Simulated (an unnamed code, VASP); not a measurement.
## Two plane-wave programs on WSe2

```
W Se
1.0
     3.31484    0.00002   -0.01060
    -1.65741    2.87074    0.00378
    -0.09532   -0.01582   29.58040
W Se
3 6
Direct
  0.66558 0.33329 0.99991
  0.32212 0.66448 0.76838
  0.34563 0.66891 0.23171
  0.33577 0.66724 0.05610
  0.65900 0.33177 0.82457
  0.68254 0.33619 0.28786
  0.32870 0.66600 0.94373
  0.65193 0.33053 0.71223
  0.67540 0.33494 0.17552
```

Change from the starting cell: atom 6 moved 0.30 Å; relaxed back.

Alike in both runs: functional r2SCAN; k mesh 6 × 6 × 1; occupations gaussian, width 0.05 eV; no spin polarisation.

The unnamed code relaxed the structure, and its values are those at the end. VASP's run is a single point on that final structure, the one shown.

|  | VASP | unnamed code |
| --- | --- | --- |
| version | VASP 6.6.1 | unnamed code |
| potentials or method | VASP PAW PBE potentials, release 64 (W_sv, Se) | scalar-relativistic, plane waves, PAW |
| plane-wave cutoff (eV) | 520 | 500 |
| valence electrons in the cell | 78 | 138 |

```tsv
	VASP	unnamed code	unnamed code less VASP
gap on the k mesh at the Fermi level (eV)	1.50	1.51	+0.006
least direct gap on the mesh (eV)	1.60	1.60	+0.002
rms of the force components (eV/Å)	0.021	0.001	-0.0199
```

VASP's potentials were made for PBE, not for r2SCAN. VASP's potentials hold 78 valence electrons a cell and the unnamed code's 138, so a difference there can come from the potentials and not from the codes.

Spin-orbit coupling is off throughout.

Cost of the runs:

|  | unnamed code | VASP |
| --- | --- | --- |
| wall time | 9.1 min | not given |
| run on | 2 threads | 1 core |
| processor | Intel Xeon at 2.5 GHz (Skylake/Cascade Lake) | virtual AMD Turin |
| launch command | `dft run input.yaml --threads 2 --pin off --max-ram 5120MiB --backend cpu --events-out ev --progress --plain --runs-dir out` | `mpirun -np 1 vasp_std > vasp.out` |

Each time is that of a single run on a shared host, so it is rough. The unnamed code's time covers its whole relaxation, of 6 steps. The unnamed code was a development build. These times show the scale of the cost.
